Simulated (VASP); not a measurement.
Write the native input for VASP 6.6.1 that does the following.

- Task: single point
- Functional: r2SCAN
- Potentials or basis: VASP PAW PBE potentials, release 64 (Mg, O)
- Cutoff: 580 eV
- k mesh: 1 × 1 × 1, shifted
- Occupations: fermi-dirac, width 0.01 eV
- Spin: no spin polarisation
- Dipole correction: no
- Further INCAR settings: LREAL = Auto; ALGO = Normal; EDIFF = 1e-06; NBANDS = 82

System: Mg16O15 (a cell with a defect).

```xyz
31
Lattice="-4.2536 4.2536 4.2536 4.2536 -4.2536 4.2536 4.2536 4.2536 -4.2536" Properties=species:S:1:pos:R:3 pbc="T T T"
Mg   -0.0096   -0.0011    0.0010
Mg    4.2426    2.1241   -2.1262
Mg    4.2431   -0.0017    0.0020
Mg    4.2437   -2.1294    2.1298
Mg    2.1187    4.2531   -2.1256
Mg    2.1176    2.1265   -0.0096
Mg    2.1169   -0.0127    2.1296
Mg    2.1144   -2.1280    4.2554
Mg   -0.0094    4.2528    0.0019
Mg   -0.0189    2.1262    2.1291
Mg   -0.0118   -0.0020    4.2570
Mg    4.2523    2.1248    2.1293
Mg   -2.1370    4.2518    2.1279
Mg   -2.1361    2.1252    4.2560
Mg    2.1166    4.2590    2.1294
Mg    2.1151    2.1262    4.2647
O     2.1173    2.1264   -2.1248
O     2.1172   -0.0080   -0.0047
O     2.1165   -2.1302    2.1293
O     6.3708    0.0066    0.0102
O    -0.0165    2.1257   -0.0050
O    -0.0144   -0.0076    2.1292
O     4.2496    2.1252   -0.0054
O     4.2506   -0.0082    2.1298
O    -2.1363    2.1263    2.1285
O     2.1191    4.2601   -0.0063
O     2.1152   -0.0087    4.2618
O    -0.0023    6.3785    0.0095
O    -0.0178    4.2594    2.1286
O    -0.0167    2.1255    4.2645
O    -0.0009    0.0058    6.3830
```

One way to write it, as run:

POSCAR

```
Mg16O15
1.0
   -4.2536075190      4.2536075190      4.2536075190
    4.2536075190     -4.2536075190      4.2536075190
    4.2536075190      4.2536075190     -4.2536075190
Mg O
16 15
Direct
   -0.0000209557     -0.0010130237     -0.0012600651
   -0.0002503989      0.2487726730      0.7483860413
    0.0000397595      0.4990041654      0.4985760605
    0.0000431386      0.7491890920      0.2485266163
    0.2500727301     -0.0008115194      0.7489859483
    0.2488313232      0.2477864362      0.4988777105
    0.2488417042      0.4991689576      0.2473441529
    0.2500629502      0.7487447896     -0.0016076827
    0.5001246262     -0.0008803018      0.4988019001
    0.5001959545      0.2480447906      0.2476986756
    0.5001733167      0.4990203449     -0.0016131163
    0.5000547375      0.7501404750      0.7496045823
    0.7499148055     -0.0010753705      0.2485869094
    0.7500826027      0.2491803304     -0.0012883208
    0.7509400923      0.4991086912      0.7494436239
    0.7512246123      0.7499251723      0.4985506540
    0.0001807998     -0.0008800819      0.4988377589
   -0.0014878934      0.2483274626      0.2479352264
   -0.0001002063      0.4990845600     -0.0016041368
    0.0019727852      0.7500674101      0.7496491833
    0.2492769567     -0.0025309790      0.2479241457
    0.2493899932      0.2485979448     -0.0025816164
    0.2491754352      0.4988881105      0.7493438059
    0.2493927651      0.7499998937      0.4986809145
    0.5001361994     -0.0009193573     -0.0011846751
    0.5000287683      0.2483510841      0.7498552564
    0.4999407292      0.7495977463      0.2476066868
    0.7508967412      0.0008498267      0.7495046571
    0.7508891831      0.2481147728      0.4985862022
    0.7511230926      0.4993144168      0.2478759857
    0.7509860242      0.7501989921      0.0005765406
```

INCAR.step1

```
PREC = Accurate
ENCUT = 580
ISMEAR = -1
SIGMA = 0.01
LREAL = Auto
LASPH = T
NELM = 120
NBANDS = 82
GGA = PE
ALGO = Normal
EDIFF = 1E-5
LWAVE = T
LCHARG = F
GGA_COMPAT = F
```

INCAR.step2

```
PREC = Accurate
ENCUT = 580
EDIFF = 1E-6
ISMEAR = -1
SIGMA = 0.01
LREAL = Auto
LASPH = T
NELM = 120
ALGO = Normal
ISIF = 2
LWAVE = F
LCHARG = T
METAGGA = R2SCAN
LMIXTAU = T
LELF = T
LVHAR = T
NBANDS = 82
ISTART = 1
GGA_COMPAT = F
```

KPOINTS

```
Automatic mesh
0
Gamma
  1 1 1
  0.25 0.25 0.25
```

Potentials or basis: VASP PAW PBE potentials, release 64 (Mg, O).

Launch:

```sh
$ cat potpaw_PBE.64/Mg/POTCAR potpaw_PBE.64/O/POTCAR > POTCAR
$ cp INCAR.step1 INCAR
$ mpirun -np 1 vasp_std > vasp.out
$ cp INCAR.step2 INCAR
$ mpirun -np 1 vasp_std > vasp.out
```

It gave:

* Pressure: -5.4 GPa
* Largest force: 0.159 eV/Å
* Band gap on the k mesh: 4.23 eV

Caveat: the k points lie up to 1.04 Å⁻¹ apart; the PAW data sets were made with another functional, which shifts forces and pressure a little.

It took 6.2 min on 1 thread of Intel(R) Xeon(R) Processor (Emerald Rapids), on a shared host, peak memory 0.54 GiB.
